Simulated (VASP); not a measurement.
# GaSi11N15 (a cell with a defect) (vacancy hop of N beside Ga) in VASP: further runs, part 2 of 3

VASP 6.6.1. Earlier steps stand in the parts before.

### Step 3. Single point, PBE

File INCAR:

```
SYSTEM = GaSi11N15
ALGO     = Normal         ! electronic algorithm
EDIFF    = 1E-6           ! SCF threshold, eV
ENCUT    = 520            ! plane-wave cutoff, eV
GGA      = PE             ! functional
GGA_COMPAT= .FALSE.      
ISIF     = 2              ! what is computed and relaxed
ISMEAR   = -1             ! smearing method
LASPH    = .TRUE.         ! aspherical terms in the spheres
LCHARG   = .FALSE.        ! write CHGCAR
LREAL    = .FALSE.        ! projectors in reciprocal space
LWAVE    = .FALSE.        ! write WAVECAR
NBANDS   = 85             ! bands
NELECT   = 130.0        
NELM     = 120            ! most SCF steps
PREC     = Accurate       ! precision mode
SIGMA    = 0.01           ! smearing width, eV
```

File KPOINTS:

```
k-points
0
G
  1 1 1
  0 0 0
```

File POSCAR:

```
GaSi11N15
1.0
    7.6633883300      0.0000000000      0.0000000000
   -3.8316941700      6.6366889800      0.0000000000
    0.0000000000      0.0000000000      5.8522780000
Si N Ga
11 15 1
Direct
    0.2251783895      0.8200369809      0.3736499370
    0.3993901317      0.2308247853      0.1252654216
    0.8243014078      0.5986285547      0.1253327962
    0.1757128301      0.4051178250      0.3745326044
    0.5970270811      0.7696684211      0.3765356884
    0.7719830450      0.1739235801      0.1252935949
    0.2251310539      0.8199164659      0.8771248158
    0.8202423795      0.5901341044      0.6253057760
    0.1756975990      0.4050461885      0.8760099851
    0.5970420761      0.7696828228      0.8740739544
    0.7822987920      0.1700225203      0.6252777596
    0.3340307005      0.6696919036      0.3826757235
    0.6649632049      0.3338878900      0.1253157644
    0.9647710609      0.6678839513      0.3781788723
    0.2996669545      0.9688846536      0.1253208320
    0.6663217424      0.7006273726      0.1252999328
    0.3262930863      0.2997769848      0.3656620494
    0.0315278897      0.3421178177      0.1252794963
    0.7059834807      0.0317279464      0.3743322271
    0.3340286121      0.6696372666      0.8679596841
    0.9647518729      0.6678194023      0.8724608639
    0.6757984152      1.3247958010      0.6252499829
    0.6679969797      0.6985167315      0.6253099561
    0.3261606264      0.2995777598      0.8848371062
    0.0394805618      0.3267156045      0.6252670334
    0.7059711184      0.0317420410      0.8762394925
    0.3856312173      0.1957923852      0.6252261977
```

Potentials or basis: VASP PAW PBE potentials, release 64 (Si, N, Ga_d).

Run with:

```console
$ cat potpaw_PBE.64/Si/POTCAR potpaw_PBE.64/N/POTCAR potpaw_PBE.64/Ga_d/POTCAR > POTCAR
$ mpirun -np 1 vasp_gam > vasp.out
```

OUTCAR:

```text
SYSTEM = GaSi11N15
   EDIFF = 1E-6
   ENCUT = 520
   GGA = PE
   ISIF = 2
   ISMEAR = -1
   LASPH = .TRUE.
   LREAL = .FALSE.
   NELECT = 130.0
   NELM = 120
   PREC = Accurate

 ion  position               nearest neighbor table
   1  0.225  0.820  0.374-  12 1.73  14 1.74  15 1.76  27 2.90   7 2.91   7 2.95   4 3.01   3 3.04
                             5 3.06   8 3.07   2 3.10
   2  0.399  0.231  0.125-  24 1.69  17 1.69  15 1.75  13 1.78  27 2.94  27 2.94   9 3.02   4 3.02
                             3 3.06   6 3.10   1 3.10   7 3.10
   3  0.824  0.599  0.125-  16 1.74  14 1.75  21 1.75  13 1.77   8 2.93   8 2.93   5 3.03  10 3.03
                             7 3.04   1 3.04   2 3.06   6 3.07
   4  0.176  0.405  0.375-  17 1.71  25 1.73  18 1.75  12 1.77   9 2.92   9 2.93   1 3.01  11 3.01
                             2 3.02   5 3.03   6 3.06
   5  0.597  0.770  0.377-  16 1.73  23 1.73  19 1.75  12 1.76  10 2.91  10 2.94  11 3.03   3 3.03
                             4 3.03   8 3.05   1 3.06   6 3.07
   6  0.772  0.174  0.125-  19 1.74  26 1.74  18 1.75  13 1.78  11 2.93  11 2.93   9 3.06   4 3.06
                            10 3.07   5 3.07   3 3.07   2 3.10
   7  0.225  0.820  0.877-  20 1.73  21 1.74  15 1.76  27 2.91   1 2.91   1 2.95   9 3.01   3 3.04
                            10 3.06   8 3.07   2 3.10
   8  0.820  0.590  0.625-  14 1.74  21 1.74  23 1.74  22 1.76   3 2.93   3 2.93  10 3.05   5 3.05
                             1 3.07   7 3.07  11 3.08
   9  0.176  0.405  0.876-  24 1.71  25 1.73  18 1.75  20 1.77   4 2.92   4 2.93   7 3.01  11 3.01
[... 5 lines left out ...]
  12  0.334  0.670  0.383-   1 1.73   5 1.76   4 1.77
  13  0.665  0.334  0.125-   3 1.77   2 1.78   6 1.78
  14  0.965  0.668  0.378-   8 1.74   1 1.74   3 1.75
  15  0.300  0.969  0.125-   2 1.75   7 1.76   1 1.76
  16  0.666  0.701  0.125-  10 1.73   5 1.73   3 1.74
  17  0.326  0.300  0.366-   2 1.69   4 1.71  27 1.87
  18  0.032  0.342  0.125-   4 1.75   9 1.75   6 1.75
  19  0.706  0.032  0.374-  11 1.73   6 1.74   5 1.75
  20  0.334  0.670  0.868-   7 1.73  10 1.76   9 1.77
  21  0.965  0.668  0.872-   8 1.74   7 1.74   3 1.75
  22  0.676  0.325  0.625-  11 1.74   8 1.76  27 1.93
  23  0.668  0.699  0.625-  10 1.73   5 1.73   8 1.74
  24  0.326  0.300  0.885-   2 1.69   9 1.71  27 1.87
  25  0.039  0.327  0.625-  11 1.72   9 1.73   4 1.73
  26  0.706  0.032  0.876-  11 1.73   6 1.74  10 1.75
[... 194 lines left out ...]
   LRPA    =     F    only Hartree local field effects (RPA)
 non-spin polarized calculation
  energy-cutoff  :      520.00
  volume of cell :      297.64
 maximum number of plane-waves:      3980
 NGX is ok and might be reduce to    60
   NGX = 29   NGY = 29   NGZ = 21

 number of electron     129.9999988 magnetization

 Free energy of the ion-electron system (eV)
  ---------------------------------------------------
  ext. energy  EPLUGINS =         0.00000000
  ---------------------------------------------------
  free energy    TOTEN  =      -221.66538707 eV

  energy without entropy =     -221.63824515  energy(sigma->0) =     -221.65181611

 E-fermi :   5.8610     XC(G=0): -10.5481

 val. band max:        5.8575246496   @ k =   0.0000   0.0000   0.0000
 cond. band min:       5.8644101818   @ k =   0.0000   0.0000   0.0000
 fundamental gap:      0.0068855322
 Fermi energy:         5.8609674157

 k-point     1 :       0.0000    0.0000    0.0000
  band No.  band energies     occupation
      1     -11.6826      2.00000
      2     -10.4046      2.00000
      3     -10.2231      2.00000
      4      -9.8148      2.00000
      5      -9.6504      2.00000
      6      -9.4903      2.00000
[... 69 lines left out ...]
     76      11.5787      0.00000
     77      11.8399      0.00000
 [bands above 77 left out]

------------------------ aborting loop because EDIFF is reached ----------------------------------------

  FORCE on cell =-STRESS in cart. coord.  units (eV):
  Direction    XX          YY          ZZ          XY          YZ          ZX
  --------------------------------------------------------------------------------------
  -------------------------------------------------------------------------------------
  Total      -20.1417143    -25.4686778     -3.7431897      0.1708171     -0.0052143     -0.0017067
  in kB     -108.4200908   -137.0944064    -20.1490778      0.9194848     -0.0280677     -0.0091870
  external PRESSURE =     -88.5545250 kB  Pullay stress =       0.0000000 kB

 VOLUME and BASIS-vectors are now :
 -----------------------------------------------------------------------------
  energy-cutoff  :      520.00
  volume of cell :      297.64
      direct lattice vectors                 reciprocal lattice vectors
     7.663388330  0.000000000  0.000000000     0.130490582  0.075338772  0.000000000
    -3.831694170  6.636688980  0.000000000     0.000000000  0.150677545  0.000000000
     0.000000000  0.000000000  5.852278000     0.000000000  0.000000000  0.170873632

 POSITION                                       TOTAL-FORCE (eV/Angst)
 -----------------------------------------------------------------------------------
     -1.41650      5.44233      2.18670        -0.003881     -0.019927     -0.023359
      2.17623      1.53191      0.73309         0.022690     -0.001743      0.000223
      4.02318      3.97291      0.73348         0.000310     -0.001816     -0.000899
     -0.20573      2.68864      2.19187        -0.004014      0.009842      0.015419
      1.62612      5.10805      2.20359         0.001201     -0.011927      0.004761
      5.24958      1.15428      0.73325        -0.012829      0.001595     -0.000352
[... 19 lines left out ...]
      5.28851      0.21066      5.12800         0.003746      0.005249     -0.007355
      2.20503      1.29941      3.65900        -0.017520      0.027226      0.000505
 -----------------------------------------------------------------------------------
    total drift:                               -0.000537      0.000592      0.000158

  FREE ENERGIE OF THE ION-ELECTRON SYSTEM (eV)
  ---------------------------------------------------
  free  energy   TOTEN  =      -221.6653870747 eV

  energy  without entropy=     -221.6382451532  energy(sigma->0) =     -221.65181611
```

OSZICAR:

```text
N       E                     dE             d eps       ncg     rms          rms(c)
DAV:   1     0.140535625930E+04    0.14054E+04   -0.66865E+04   223   0.176E+03
DAV:   2     0.182336369813E+01   -0.14035E+04   -0.12835E+04   231   0.519E+02
DAV:   3    -0.236869537568E+03   -0.23869E+03   -0.23199E+03   207   0.184E+02
[... 21 lines left out ...]
DAV:  25    -0.221665376724E+03   -0.71097E-05   -0.53984E-06   196   0.118E-02    0.353E-02
DAV:  26    -0.221665385666E+03   -0.89421E-05   -0.26764E-06   156   0.915E-03    0.182E-02
DAV:  27    -0.221665388770E+03   -0.31035E-05   -0.92929E-07   140   0.565E-03    0.358E-02
DAV:  28    -0.221665386896E+03    0.18737E-05   -0.60282E-07   116   0.526E-03    0.763E-03
DAV:  29    -0.221665387075E+03   -0.17849E-06   -0.24660E-07   100   0.235E-03
   1 F= -.22166539E+03 E0= -.22165182E+03  d E =-.271419E-01
```

stdout:

```text
POSCAR found type information on POSCAR SiN Ga
 POSCAR found :  3 types and      27 ions
 scaLAPACK will be used
 -----------------------------------------------------------------------------
|                                                                             |
|                                                                             |
|     You have a (more or less) 'large supercell' and for larger cells it     |
|     might be more efficient to use real-space projection operators.         |
|     Therefore, try LREAL= Auto in the INCAR file.                           |
|     Mind: For very accurate calculation, you might also keep the            |
|     reciprocal projection scheme (i.e. LREAL=.FALSE.).                      |
|                                                                             |
 -----------------------------------------------------------------------------

 LDA part: xc-table for (Slater+PW92), standard interpolation
 POSCAR, INCAR and KPOINTS ok, starting setup
 FFT: planning ... GRIDC
 FFT: planning ... GRID_SOFT
 FFT: planning ... GRID
 WAVECAR not read
 entering main loop
 the old and the new charge density differ
 old charge density:   132.00000 new  130.00000
    0.400E+01
```

Wall time 73 s (1 thread of Intel Xeon Platinum 8375C at 2.90GHz (Ice Lake), shared host); peak memory 0.41 GiB.

Results:

- Free energy: -221.6654 eV
- Largest force: 0.049 eV/Å

Forces on the atoms (eV/Å):
```
Si  -0.004 -0.020 -0.023
Si   0.023 -0.002  0.000
Si   0.000 -0.002 -0.001
Si  -0.004  0.010  0.015
Si   0.001 -0.012  0.005
Si  -0.013  0.002  0.000
Si  -0.003 -0.017  0.020
Si   0.003  0.003  0.000
Si  -0.004  0.011 -0.014
Si   0.001 -0.012 -0.005
Si  -0.005  0.007  0.000
N    0.011 -0.002  0.002
N    0.004 -0.002 -0.001
N   -0.021 -0.007  0.024
N    0.008  0.048  0.000
N   -0.003  0.003  0.000
N    0.005 -0.017  0.003
N    0.009 -0.001  0.000
N    0.004  0.006  0.008
N    0.012 -0.003 -0.002
N   -0.022 -0.007 -0.023
N    0.013 -0.008  0.001
N    0.001  0.009  0.000
N    0.005 -0.016 -0.002
N   -0.006  0.000  0.000
N    0.004  0.005 -0.007
Ga  -0.018  0.027  0.001
```

Caveat: the k points lie up to 1.07 Å⁻¹ apart; the cell carries a net charge on a neutralising background, which shifts energy and pressure; the cell is charged against a uniform background, so pressure and absolute levels hang on convention.

### Step 4. Single point, PBE

File INCAR:

```
PREC = Accurate
ENCUT = 520
EDIFF = 1E-6
ISMEAR = -1
SIGMA = 0.01
LREAL = False
LASPH = True
NELM = 120
ALGO = Normal
ISIF = 2
LWAVE = False
LCHARG = False
GGA = PE
NBANDS = 85
NELECT = 130.0
GGA_COMPAT = False
```

File KPOINTS:

```
Automatic mesh
0
Gamma
  1 1 1
```

File POSCAR:

```
GaSi11N15
1.0
    7.6633883300      0.0000000000      0.0000000000
   -3.8316941700      6.6366889800      0.0000000000
    0.0000000000      0.0000000000      5.8522780000
Si N Ga
11 15 1
Direct
    0.2188659294      0.8050041242      0.3616906100
    0.4048408379      0.2225959367      0.1258472342
    0.8052403410      0.5827848814      0.1258926866
    0.1800573961      0.4033366650      0.3695038069
    0.5917537292      0.7768186841      0.3648427159
    0.7748503170      0.1892021765      0.1258884147
    0.2188495099      0.8049830294      0.8900704990
    0.9259044750      0.7356467984      0.6258827759
    0.1801247250      0.4033794574      0.8822465372
    0.5917524521      0.7767986440      0.8869587193
    0.8150679708      0.0887725795      0.6259027681
    0.3339891950      0.6636536703      0.3864794188
    0.6599569805      0.3286524360      0.1259791486
    0.9563739820      0.6608881346      0.3655506454
    0.3032203463      0.9589375092      0.1258598788
    0.6609180885      0.6986640498      0.1259133623
    0.3372559662      0.3062160975      0.3578107534
    0.0342899510      0.3448540389      0.1258468924
    0.7012880453      0.0383941451      0.3680559946
    0.3340021641      0.6636816963      0.8652881835
    0.9563481700      0.6608748750      0.8862172986
    0.2068955229      0.9103750407      0.6258930283
    0.7290712279      0.7928025580      0.6258973002
    0.3376872322      0.3066221735      0.8938456102
    0.0475498655      0.2982646928      0.6259072108
    0.7012722570      0.0383834470      0.8837360426
    0.3262784466      0.1910558117      0.6258904652
```

Run with:

```console
$ cat potpaw_PBE.64/Si/POTCAR potpaw_PBE.64/N/POTCAR potpaw_PBE.64/Ga_d/POTCAR > POTCAR
$ mpirun -np 1 vasp_gam > vasp.out
```

It took 45 s on 1 thread of Intel Xeon Platinum 8375C at 2.90GHz (Ice Lake), shared host; peak memory 0.41 GiB.

Results (log left out):

```
Free energy   : -223.5390 eV
Largest force : 0.053 eV/Å
```

Forces on the atoms (eV/Å):
```
Si  -0.005  0.001  0.011
Si   0.005  0.004  0.000
Si   0.003  0.005  0.000
Si   0.003 -0.001  0.008
Si   0.003  0.000  0.000
Si  -0.005 -0.004  0.000
Si  -0.005  0.002 -0.011
Si  -0.011 -0.004  0.000
Si   0.004  0.000 -0.009
Si   0.003  0.000  0.000
Si  -0.008  0.020  0.000
N   -0.002 -0.005 -0.002
N    0.001 -0.007  0.000
N   -0.009  0.000 -0.023
N   -0.005  0.017  0.000
N    0.014 -0.004  0.000
N    0.011 -0.036  0.036
N   -0.004 -0.011  0.000
N    0.009  0.007 -0.012
N   -0.003 -0.005  0.002
N   -0.009 -0.001  0.023
N    0.016  0.022  0.000
N   -0.001 -0.011  0.000
N    0.009 -0.038 -0.036
N   -0.002  0.005  0.000
N    0.009  0.007  0.013
Ga  -0.020  0.038  0.000
```

Levels at points of the mesh, in eV from the Fermi level:
```csv
k point,band 62,band 63,band 64,band 65,band 66,band 67,band 68,band 69
"(0.00, 0.00, 0.00)",-0.92,-0.45,-0.33,-0.25,3.19,3.85,4.20,4.35
```

Caveat: the k points lie up to 1.07 Å⁻¹ apart; the cell carries a net charge on a neutralising background, which shifts energy and pressure; the cell is charged against a uniform background, so pressure and absolute levels hang on convention.

[end of part 2 of 3]
